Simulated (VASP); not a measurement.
Cd2S: relaxation of cell and atoms with LDA

Cd2S:

```xyz
3
Lattice="3.9627 0.0000 0.0000 -1.9813 3.4318 0.0000 0.0000 0.0000 5.8092" Properties=species:S:1:pos:R:3 pbc="T T T"
Cd    1.9813    1.1439    3.3620
Cd    0.0000    2.2878    5.4183
S     0.0000    2.2878    2.1245
```

```
Program                : VASP 6.6.1
Task                   : relaxation of cell and atoms
Functional             : LDA
Potentials or basis    : VASP PAW LDA potentials, release 64 (Cd, S)
Cutoff                 : 600 eV
k mesh                 : 10 × 10 × 6
Occupations            : fermi-dirac, width 0.1 eV
Spin                   : no spin polarisation
Target pressure        : 20 GPa
Dipole correction      : no
Further INCAR settings : ALGO = Normal; EDIFF = 1e-06; IBRION = 2; EDIFFG = -0.03; NSW = 80; ISIF = 3
```

The relaxed volume is 18.03 Å³/atom, the relaxed cell is a = 3.290 Å, b = 3.290 Å, c = 5.770 Å, α = 90.00°, β = 90.00°, γ = 120.00° and the space group after relaxing (to 0.1 Å) is P3m1 (No. 156). The energy change on relaxing (the run minimises the enthalpy) is +239.1 meV/atom and the ionic steps are 18. The pressure after relaxing is 20.0 GPa, the largest force after relaxing is 0.021 eV/Å and the band gap on the k mesh is zero (bands 15 and 16 overlap by 0.84 eV).

Forces in eV/Å, atoms in the order of the input:
```
Cd   0.000  0.000 -0.008
Cd   0.000  0.000  0.021
S    0.000  0.000 -0.013
```

Stress tensor (GPa, compression positive):
```
19.90  0.00  0.00
 0.00 19.90  0.00
 0.00  0.00 20.20
```

The path:
```csv
step,energy change (eV),largest force (eV/Å),pressure (GPa),volume (Å³)
1,0.0000,0.1552,-4.67,79.00
2,6.9821,4.7957,126.80,41.11
3,0.3836,1.2860,16.37,59.87
4,0.4866,1.3950,18.47,58.93
5,0.5546,1.4620,19.84,58.37
6,0.5713,1.3519,20.67,56.74
7,0.6311,1.5544,21.30,56.14
8,0.5064,0.7784,17.19,56.39
9,0.5076,0.7503,17.37,56.38
10,0.7444,0.5497,22.02,54.13
11,0.7172,0.4852,21.53,54.34
12,0.7211,0.2978,20.24,54.08
13,0.7143,0.1895,20.41,54.13
14,0.6722,0.0440,19.13,54.45
15,0.6853,0.0693,19.54,54.35
16,0.7134,0.0454,20.03,54.12
17,0.7126,0.0427,19.98,54.12
18,0.7173,0.0210,20.00,54.08
```

Final structure:
```yaml
crystal:
  lattice:
    - [3.28983, 0.00000, 0.00000]
    - [-1.64491, 2.84907, 0.00000]
    - [0.00000, 0.00000, 5.77017]
  atoms:
    - { symbol: Cd, position: [0.66667, 0.33333, 0.60128] }
    - { symbol: Cd, position: [0.33333, 0.66667, 0.93782] }
    - { symbol: S, position: [0.33333, 0.66667, 0.33805] }
```

Levels at points of the mesh, in eV from the Fermi level:
| k point | band 12 | band 13 | band 14 | band 15 | band 16 | band 17 | band 18 | band 19 |
| --- | --- | --- | --- | --- | --- | --- | --- | --- |
| (0.00, 0.00, 0.00) | -7.14 | -6.22 | 0.17 | 0.17 | 4.51 | 5.60 | 8.98 | 8.98 |
| (0.50, 0.00, 0.00) | -5.86 | -4.10 | -1.84 | -1.29 | -0.63 | 2.06 | 5.53 | 7.24 |
| (0.00, 0.00, 0.50) | -8.49 | -2.61 | 0.21 | 0.21 | 0.55 | 6.08 | 8.74 | 8.74 |
| (0.50, 0.00, 0.50) | -5.36 | -4.51 | -2.76 | -0.97 | 1.08 | 3.64 | 5.16 | 5.36 |

Run time: 23 min on 1 thread of Intel Xeon 8259CL, on a shared host, peak memory 0.29 GiB.

Caveat: the cell is relaxed towards a set pressure, so the run minimises the enthalpy, not the energy; the volume moved by over 15 % at a fixed basis, so the end points are rough.
